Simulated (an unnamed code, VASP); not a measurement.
C in VASP and in the unnamed code

INCAR

```
ALGO = Normal
EDIFF = 1E-6
ENCUT = 520
GGA = PE
ISIF = 2
ISMEAR = 0
IVDW = 12
LASPH = True
LCHARG = True
LELF = True
LREAL = False
LVHAR = True
LWAVE = False
NBANDS = 11
NELM = 80
PREC = Accurate
SIGMA = 0.03
```

The input KPOINTS:

```
k-points
0
Gamma
  18 18 18
```

File POSCAR:

```
C
1.0
    0.0000000000      2.1753306350      3.6248314097
    1.3151208645      0.0000000000      3.6248314097
    1.3151208645      2.1753306350      0.0000000000
C
2
Direct
    0.1666966007      0.8333033993      0.1666966007
    0.8333033993      0.1666966007      0.8333033993
```

Input for the unnamed code:

```yaml
crystal:
  lattice:
    - [0.0, 2.175330635, 3.6248314097]
    - [1.3151208645, 0.0, 3.6248314097]
    - [1.3151208645, 2.175330635, 0.0]
  atoms:
    - { symbol: C, position: [0.1666966007, 0.8333033993, 0.1666966007] }
    - { symbol: C, position: [0.8333033993, 0.1666966007, 0.8333033993] }
basis:
  ecutwfc: 520.0
kpoints:
  mp_grid: { grid: [18, 18, 18] }
hamiltonian:
  xc: pbe
  pseudopotentials: { kind: paw, paw: { folder: soft_1 } }
  dispersion: d3bj
scf:
  occupations: { method: gaussian, width: 0.03 }
output:
  forces: true
  stress: true
  eigenvalues: true
```

Change from the starting cell: volume 10.370 Å^3 an atom, stretch along b over the lengths across it, relative to the relaxed cell 0.9555.

Alike in both runs: task single point; functional PBE; dispersion D3(BJ); k mesh 18 × 18 × 18; occupations gaussian, width 0.03 eV; no spin polarisation.

|  | VASP | unnamed code |
| --- | --- | --- |
| version | VASP 6.6.1 | unnamed code |
| potentials or method | VASP PAW PBE potentials, release 64 (C) | scalar-relativistic, plane waves, PAW |
| plane-wave cutoff (eV) | 520 | 520 |
| valence electrons in the cell | 8 | 8 |

```tsv
	VASP	unnamed code	unnamed code less VASP
gap on the k mesh at the Fermi level (eV)	0.01	0.01	+0.001
least direct gap on the mesh (eV)	0.01	0.01	+0.001
pressure (GPa)	-27.0	-27.3	-0.31
traceless stress, the component that is largest in VASP (GPa)	-28.16	-28.29	-0.126
rms of the force components (eV/Å)	0.065	0.058	-0.0069
```

Atom by atom the forces differ by 0.007 eV/Å (rms over components).

Run times:

|  | VASP | unnamed code |
| --- | --- | --- |
| wall time | not given | 4.3 s |
| run on | 1 core | 1 thread |
| processor | Intel Xeon Platinum 8488C (Sapphire Rapids) | AMD EPYC 9R45 (Zen 5) |
| launch command | `mpirun -np 1 vasp_std > vasp.out` | `dft run input.yaml --threads 1 --pin off --max-ram 2048MiB --backend cpu --events-out ev --progress --plain --runs-dir out` |

Each run was timed once on a shared host, so it is rough. A run may also have computed things that aren't shown. The unnamed code was a development build.
